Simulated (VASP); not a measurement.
# ZnS (I-4m2) in VASP: a series of runs

ZnS is run at these levels: r2SCAN; tasks: single point.

Program: VASP 6.6.1. These are calculated values, not measurements. Logs are shortened: lines on timing, memory, paths and dates and some standing lists are left out, and cuts for length are marked.

## Step 1: The cell of the first run

The structure is tetragonal, space group I-4m2 (No. 119). Conventional cell: a = 3.830 Å, b = 3.830 Å, c = 5.373 Å, α = 90.00°, β = 90.00°, γ = 90.00°. Zn (site symmetry -4m2) has 4 S at 2.34 Å within 3.1 Å. Within 3.1 Å of S (site symmetry -4m2) lie 4 Zn at 2.34 Å.

## Step 2: Single point, r2SCAN (in-plane strain +0.005)

The input, POSCAR:

```
ZnS
1.0
    2.7079894947      2.7079894947      0.0000000000
   -2.7079894947      2.7079894947      0.0000000000
    0.0000000000      2.7079894947      2.6864333594
Zn S
1 1
Direct
    0.7500000000      0.2500000000      0.5000000000
    0.0000000000      0.0000000000      0.0000000000
```

The input, INCAR.step1:

```
ALGO = Normal ; EDIFF = 1E-4
ENCUT = 520 ; GGA = PE
ISMEAR = 0 ; LASPH = T
LCHARG = F ; LREAL = F
LWAVE = T ; NBANDS = 16
NELM = 60 ; PREC = Accurate
SIGMA = 0.01
```

The input, INCAR.step2:

```
ALGO = Normal ; EDIFF = 1E-6
ENCUT = 520 ; ISIF = 2
ISMEAR = 0 ; ISTART = 1
LASPH = T ; LCHARG = F
LMIXTAU = T ; LREAL = F
LWAVE = F ; METAGGA = R2SCAN
NBANDS = 16 ; NELM = 60
PREC = Accurate ; SIGMA = 0.01
```

The input, KPOINTS:

```
k-points
0
Gamma
  8 8 8
```

Potentials or basis: VASP PAW PBE potentials, release 64 (Zn, S).

Command:

```console
> cat potpaw_PBE.64/Zn/POTCAR potpaw_PBE.64/S/POTCAR > POTCAR
> cp INCAR.step1 INCAR
> mpirun -np 1 vasp_std > vasp.out
> cp INCAR.step2 INCAR
> mpirun -np 1 vasp_std > vasp.out
```

OUTCAR:

```text
EDIFF = 1E-6
   ENCUT = 520
   ISIF = 2
   ISMEAR = 0
   ISTART = 1
   LASPH = T
   LREAL = F
   METAGGA = R2SCAN
   NELM = 60
   PREC = Accurate

 ion  position               nearest neighbor table
   1  0.750  0.250  0.500-   2 2.34   2 2.34   2 2.34   2 2.34
   2  0.000  0.000  0.000-   1 2.34   1 2.34   1 2.34   1 2.34

  LATTYP: Found a body centered tetragonal cell.
 ALAT       =     3.8296754702
 C/A-ratio  =     1.4029561410

  Lattice vectors:

 A1 = (   2.7079894947,   0.0000000000,  -2.6864333594)
 A2 = (  -2.7079894947,   0.0000000000,  -2.6864333594)
 A3 = (   0.0000000000,   2.7079894947,   2.6864333594)

Analysis of symmetry for initial positions (statically):
=====================================================================
 Subroutine PRICEL returns:
 Original cell was already a primitive cell.

 Routine SETGRP: Setting up the symmetry group for a
 body centered tetragonal supercell.

 Subroutine GETGRP returns: Found  8 space group operations
 (whereof  8 operations were pure point group operations)
 out of a pool of 16 trial point group operations.

The static configuration has the point symmetry D_2d.

Analysis of symmetry for dynamics (positions and initial velocities):
=====================================================================
 Subroutine PRICEL returns:
 Original cell was already a primitive cell.

 Routine SETGRP: Setting up the symmetry group for a
 body centered tetragonal supercell.

 Subroutine GETGRP returns: Found  8 space group operations
 (whereof  8 operations were pure point group operations)
 out of a pool of 16 trial point group operations.

The dynamic configuration has the point symmetry D_2d.

 Subroutine INISYM returns: Found  8 space group operations
 (whereof  8 operations are pure point group operations),
 and found     1 'primitive' translations

----------------------------------------------------------------------------------------

                                     Primitive cell

  volume of cell :      39.4003

  direct lattice vectors                    reciprocal lattice vectors
     2.707989495  2.707989495  0.000000000     0.184638826  0.184638826 -0.186120381
    -2.707989495  2.707989495  0.000000000    -0.184638826  0.184638826 -0.186120381
     0.000000000  2.707989495  2.686433359     0.000000000  0.000000000  0.372240762

  length of vectors
     3.829675470  3.829675470  3.814463435     0.320661485  0.320661485  0.372240762

  position of ions in fractional coordinates (direct lattice)
[... 79 lines left out ...]
   EDIFF  = 0.1E-05   stopping-criterion for ELM
   LREAL  =      F    real-space projection
   EDIFFG = 0.1E-04   stopping-criterion for IOM
   NSW    =      0    number of steps for IOM
   IBRION =     -1    ionic relax: 0-MD 1-quasi-New 2-CG
   NFREE  =      0    steps in history (QN), initial steepest desc. (CG)
   ISIF   =      2    stress and relaxation
   ISYM   =      2    0-nonsym 1-usesym 2-fastsym
   POTIM  = 0.5000    time-step for ionic-motion
   TEBEG  =    0.0;   TEEND  =   0.0 temperature during run
   PSTRESS=    0.0 pullay stress
   NELECT =      18.0000    total number of electrons
   NUPDOWN=      -1.0000    fix difference up-down
   EMIN   =  10.00;   EMAX   =-10.00  energy-range for DOS
   EFERMI =   0.00;   METHOD = LEGACY
   ISMEAR =     0;   SIGMA  =   0.01  broadening in eV -4-tet -1-fermi 0-gaus
   EFERMI_NEDOS =   21; number of points for ismear=-14 and -15
   IALGO  =     38    algorithm
   IMIX   =      4    mixing-type and parameters
     AMIX     =   0.40;   BMIX     =  1.00
     AMIX_MAG =   1.60;   BMIX_MAG =  1.00
  volume/ion in A,a.u.               =      19.70       132.94
  Fermi-wavevector in a.u.,A,eV,Ry     =   1.260856  2.382673 21.629986  1.589759
  Thomas-Fermi vector in A             =   2.394345
   LORBIT       =      0    0 simple, 1 ext, 2 COOP (PROOUT), +10 PAW based schemes
   METAGGA = R2SCAN    functional components
   LHFCALC =     F    Hartree Fock is set to
   AEXX    =    0.0000 exact exchange contribution
   IVDW    =     0    specifies the selected vdW correction
   LEPSILON=     F    determine dielectric tensor
   LRPA    =     F    only Hartree local field effects (RPA)
 non-spin polarized calculation
 Gauss-broadening in eV      SIGMA  =   0.01
  energy-cutoff  :      520.00
  volume of cell :       39.40
 maximum number of plane-waves:      1070
   NGX = 15   NGY = 15   NGZ = 15

 number of electron      18.0000002 magnetization

 Free energy of the ion-electron system (eV)
  ---------------------------------------------------
  ext. energy  EPLUGINS =         0.00000000
  ---------------------------------------------------
  free energy    TOTEN  =       -18.86554726 eV

  energy without entropy =      -18.86554726  energy(sigma->0) =      -18.86554726

 E-fermi :   1.9225     XC(G=0): -10.2907

 val. band max:        1.8615169170   @ k =   0.0000   0.0000   0.0000
 cond. band min:       4.5241620472   @ k =   0.0000   0.0000   0.0000
 fundamental gap:      2.6626451302
 Fermi energy:         1.9224564086

 k-point     1 :       0.0000    0.0000    0.0000
  band No.  band energies     occupation
      1     -11.8417      2.00000
      2      -4.6630      2.00000
      3      -4.6630      2.00000
      4      -4.6583      2.00000
      5      -4.1146      2.00000
      6      -4.1130      2.00000
[... 433 lines left out ...]
      3      -4.5579      2.00000
      4      -4.5278      2.00000
      5      -4.1289      2.00000
      6      -4.0862      2.00000
[... 8 lines left out ...]
     15      14.8380      0.00000
     16      15.8856      0.00000

 [... further k-points ...]

------------------------ aborting loop because EDIFF is reached ----------------------------------------

  FORCE on cell =-STRESS in cart. coord.  units (eV):
  Direction    XX          YY          ZZ          XY          YZ          ZX
  --------------------------------------------------------------------------------------
  -------------------------------------------------------------------------------------
  Total       -0.1298087     -0.1298087     -0.0542892      0.0000000      0.0000000      0.0000000
  in kB       -5.2785478     -5.2785478     -2.2076168      0.0000000      0.0000000      0.0000000
  external PRESSURE =      -4.2549042 kB  Pullay stress =       0.0000000 kB

 VOLUME and BASIS-vectors are now :
 -----------------------------------------------------------------------------
  energy-cutoff  :      520.00
  volume of cell :       39.40
      direct lattice vectors                 reciprocal lattice vectors
     2.707989495  2.707989495  0.000000000     0.184638826  0.184638826 -0.186120381
    -2.707989495  2.707989495  0.000000000    -0.184638826  0.184638826 -0.186120381
     0.000000000  2.707989495  2.686433359     0.000000000  0.000000000  0.372240762

 POSITION                                       TOTAL-FORCE (eV/Angst)
 -----------------------------------------------------------------------------------
      1.35399      4.06198      1.34322        -0.000000      0.000000      0.000000
      0.00000      0.00000      0.00000         0.000000     -0.000000      0.000000
 -----------------------------------------------------------------------------------
    total drift:                                0.000026      0.000000     -0.000000

  FREE ENERGIE OF THE ION-ELECTRON SYSTEM (eV)
  ---------------------------------------------------
  free  energy   TOTEN  =       -18.8655472582 eV

  energy  without entropy=      -18.8655472582  energy(sigma->0) =      -18.86554726
```

OUTCAR.step1:

```text
EDIFF = 1E-4
   ENCUT = 520
   GGA = PE
   ISMEAR = 0
   LASPH = T
[... 677 lines left out ...]
 -----------------------------------------------------------------------------------
      1.35399      4.06198      1.34322        -0.000000     -0.000000      0.000000
      0.00000      0.00000      0.00000         0.000000      0.000000      0.000000
 -----------------------------------------------------------------------------------
    total drift:                                0.000000      0.000000     -0.000000

  FREE ENERGIE OF THE ION-ELECTRON SYSTEM (eV)
  ---------------------------------------------------
  free  energy   TOTEN  =        -6.8462580092 eV

  energy  without entropy=       -6.8462580092  energy(sigma->0) =       -6.84625801
```

It took 1.7 min on 1 thread of AMD EPYC 7R13 (Zen 3), shared host; peak memory 0.15 GiB.

Results:

| Quantity | Value |
| --- | --- |
| Free energy | -18.8655 eV |
| Pressure | -0.4 GPa |
| Band gap on the k mesh | 2.66 eV |

Stress tensor (GPa, compression positive):
```
-0.53  0.00  0.00
 0.00 -0.53  0.00
 0.00  0.00 -0.22
```

Caveat: the cell differs from its parent crystal (in-plane strain +0.005); the PAW data sets were made with another functional, which shifts forces and pressure a little.

(Continued in part 2 of 2.)
